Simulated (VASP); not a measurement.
A run of VASP 6.6.1 is set up as follows.

The input INCAR:

```
PREC     = Accurate       # precision mode
ENCUT    = 520            # plane-wave cutoff, eV
EDIFF    = 1E-6           # SCF threshold, eV
ISMEAR   = -1             # smearing method
SIGMA    = 0.05           # smearing width, eV
LREAL    = F              # projectors in reciprocal space
LASPH    = T              # aspherical terms in the spheres
NELM     = 200            # most SCF steps
ALGO     = Normal         # electronic algorithm
ISIF     = 2              # what is computed and relaxed
LWAVE    = F              # write WAVECAR
LCHARG   = F              # write CHGCAR
ISPIN    = 2              # spin polarisation
MAGMOM   = 0 0 0.5 0 0 0.5 0.5 0.5 0 # initial moments
LORBIT   = 11             # projections on sites
GGA      = PS             # functional
NELECT   = 78.0         
NBANDS   = 52             # bands
GGA_COMPAT= F
```

File KPOINTS:

```
Automatic mesh
0
Gamma
  2 2 2
  0.5 0.5 0.5
```

File POSCAR:

```
Ba2GaSnO5
1.0
    8.2443890000      0.0000000000      0.0000000000
    0.0000000000      4.1221940000      0.0000000000
    0.0000000000      0.0000000000      4.1221940000
Ba Ga Sn O
2 1 1 5
Direct
    0.0011110000      0.9876490000      0.0090190000
    0.5044490000      0.0221830000      0.0020970000
    0.2442100000      0.4900180000      0.5007450000
    0.7463610000      0.4973050000      0.5172880000
    0.7536950000      0.5169550000      0.0097140000
    0.0020400000      0.4976860000      0.5145020000
    0.5070960000      0.4998470000      0.5018710000
    0.2419420000      0.9963770000      0.4993370000
    0.7533930000      0.0007300000      0.5022500000
```

Potentials or basis: VASP PAW PBE potentials, release 64 (Ba_sv, Ga_d, Sn_d, O).

Run with:

```sh
$ cat potpaw_PBE.64/Ba_sv/POTCAR potpaw_PBE.64/Ga_d/POTCAR potpaw_PBE.64/Sn_d/POTCAR potpaw_PBE.64/O/POTCAR > POTCAR
$ mpirun -np 1 vasp_std > vasp.out
```

**Question.** What does it give for the largest force?

**Answer.** 1.820 eV/Å.

**Question.** Predict the net moment.

**Answer.** 0.00 μB per cell.

Forces in eV/Å, atoms in the order of the input:
```
Ba   0.659  0.111  0.017
Ba  -0.972 -0.340  0.126
Ga   0.138  0.153 -0.044
Sn   1.665  0.361 -0.641
O   -0.081 -0.201  0.312
O   -1.472 -0.008 -0.016
O   -0.101 -0.030  0.085
O    0.295  0.024  0.063
O   -0.130 -0.070  0.097
```

Caveat: the k points lie up to 0.76 Å⁻¹ apart; the cell carries a net charge on a neutralising background, which shifts energy and pressure; the PAW data sets were made with another functional, which shifts forces and pressure a little.

The PBEsol single point behind this (9 atoms in its input) took 2.8 min on one MPI rank of Intel Xeon 8259CL. The host was shared with other jobs.
